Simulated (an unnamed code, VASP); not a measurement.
## One calculation of W, two programs

```
W
1.0
     0.00000    2.06045    1.99955
     2.06045    0.00000    1.99955
     2.06045    2.06045    0.00000
W
1
Direct
  0.00000 0.00000 0.00000
```

Change from the starting cell: strain +0.015 along x and y, -0.015 along z, atoms carried along.

Alike in both runs: task single point; functional PBEsol; k mesh 20 × 20 × 20; occupations gaussian, width 0.15 eV; no spin polarisation.

|  | VASP | unnamed code |
| --- | --- | --- |
| version | VASP 6.6.1 | unnamed code |
| potentials or method | VASP PAW PBE potentials, release 64 (W_sv) | scalar-relativistic, plane waves, PAW |
| plane-wave cutoff (eV) | 520 | 420 |
| valence electrons in the cell | 14 | 14 |

The unnamed code gave:

```
gap on the k mesh at the Fermi level (eV)                     : none
pressure (GPa)                                                : -16.2
traceless stress, the component that is largest in VASP (GPa) : -6.42
```

Question: Estimate VASP's values.

Answer: gap on the k mesh at the Fermi level (eV): none; pressure (GPa): -15.7; traceless stress, the component that is largest in VASP (GPa): -6.46.

VASP's potentials were made for PBE, not for PBEsol. A gap of «none» marks a metal or a gap that the smearing closes. The functional is the same, so the differences come from potentials, cutoffs and numerics.

Neither program's run includes spin-orbit coupling.

Time and hardware:

- unnamed code: 5.2 s of wall time on 1 thread of an Arm Neoverse V2, started by `dft run input.yaml --threads 1 --pin off --max-ram 2560MiB --backend cpu --events-out ev --progress --plain --runs-dir out`.

Each time is that of a single run on a host shared with other jobs, which can slow it. A run may also have computed things that aren't shown. The unnamed code was a development build.
